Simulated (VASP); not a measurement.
Wanted: the native input for a VASP 6.6.1 run.

- Task: single point
- Functional: PBE
- Potentials or basis: VASP PAW PBE potentials, release 64 (Na_pv, H)
- Cutoff: 520 eV
- k mesh: 4 × 4 × 1
- Occupations: gaussian, width 0.1 eV
- Spin: no spin polarisation
- Dipole correction: yes
- Further INCAR settings: ALGO = Normal; EDIFF = 1e-07; NBANDS = 40

The structure of Na4H lies in POSCAR:

```
Na4H
1.0
    7.2665057608      0.0000000000      0.0000000000
   -2.4221685869      6.8509273320      0.0000000000
    0.0000000000      0.0000000000     20.9665385532
Na H
8 2
Direct
    0.2500000000      0.2500000000      0.1907801800
    0.2500000000      0.7500000000      0.1907801800
    0.7500000000      0.2500000000      0.1907801800
    0.7500000000      0.7500000000      0.1907801800
    0.0000000000      0.0000000000      0.3322693699
    0.0000000000      0.5000000000      0.3322693699
    0.5000000000      0.0000000000      0.3322693699
    0.5000000000      0.5000000000      0.3322693699
   -0.0516066473      0.7500000000      0.3689945545
    0.0516066473      0.7500000000      0.3689945545
```

One way to write it, as run:

INCAR

```
PREC     = Accurate       # precision mode
ENCUT    = 520            # plane-wave cutoff, eV
EDIFF    = 1E-7           # SCF threshold, eV
ISMEAR   = 0              # smearing method
SIGMA    = 0.1            # smearing width, eV
LREAL    = F              # projectors in reciprocal space
LASPH    = T              # aspherical terms in the spheres
NELM     = 60             # most SCF steps
ALGO     = Normal         # electronic algorithm
ISIF     = 2              # what is computed and relaxed
LWAVE    = F              # write WAVECAR
LCHARG   = F              # write CHGCAR
LDIPOL   = T            
IDIPOL   = 3            
DIPOL    = 0.5 0.5 0.283
GGA      = PE             # functional
NBANDS   = 40             # bands
```

KPOINTS

```
regular mesh
0
Gamma
  4 4 1
```

Potentials or basis: VASP PAW PBE potentials, release 64 (Na_pv, H).

Command:

```bash
$ cat potpaw_PBE.64/Na_pv/POTCAR potpaw_PBE.64/H/POTCAR > POTCAR
$ mpirun -np 1 vasp_std > vasp.out
```

It gave:

The largest force is 1.215 eV/Å. The band gap on the k mesh is zero (bands 29 and 30 overlap by 0.60 eV).

Run time: 7.6 min on 1 thread of Intel(R) Xeon(R) 6975P-C (Granite Rapids) (shared host), peak memory 1 GiB.
